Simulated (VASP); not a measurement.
Write the native input for VASP 6.6.1 that does the following.

```
Task                   : single point
Functional             : LDA
Potentials or basis    : VASP PAW LDA potentials, release 64 (B, N)
Cutoff                 : 520 eV
k mesh                 : 12 × 12 × 12
Occupations            : gaussian, width 0.01 eV
Spin                   : no spin polarisation
Dipole correction      : no
Further INCAR settings : ALGO = Normal; EDIFF = 1e-07; NBANDS = 11
```

The structure of BN lies in POSCAR:

```
BN
1.0
    1.2501241101      0.7217594915      3.2533304057
   -1.2501241101      0.7217594915      3.2533304057
    0.0000000000     -1.4435189830      3.2533304057
B N
1 1
Direct
    0.9996880830      0.9996880830      0.9996880830
    0.3327449170      0.3327449170      0.3327449170
```

These files were run (other wordings do the same):

INCAR

```
PREC = Accurate
ENCUT = 520
EDIFF = 1E-7
ISMEAR = 0
SIGMA = 0.01
LREAL = False
LASPH = True
NELM = 80
ALGO = Normal
ISIF = 2
LWAVE = False
LCHARG = False
GGA = CA
NBANDS = 11
```

KPOINTS

```
regular mesh
0
Gamma
  12 12 12
```

Potentials or basis: VASP PAW LDA potentials, release 64 (B, N).

Launch:

```bash
$ cat potpaw_LDA.64/B/POTCAR potpaw_LDA.64/N/POTCAR > POTCAR
$ mpirun -np 1 vasp_std > vasp.out
```

It gave:

The pressure is -3.1 GPa. The largest force is 0.010 eV/Å and the band gap on the k mesh is 4.02 eV (least direct gap 4.57 eV).

Caveat: the cell stands under tension.

It took 27 s on 1 thread of Intel(R) Xeon(R) 6975P-C (Granite Rapids), with other jobs on the host, peak memory 0.16 GiB.
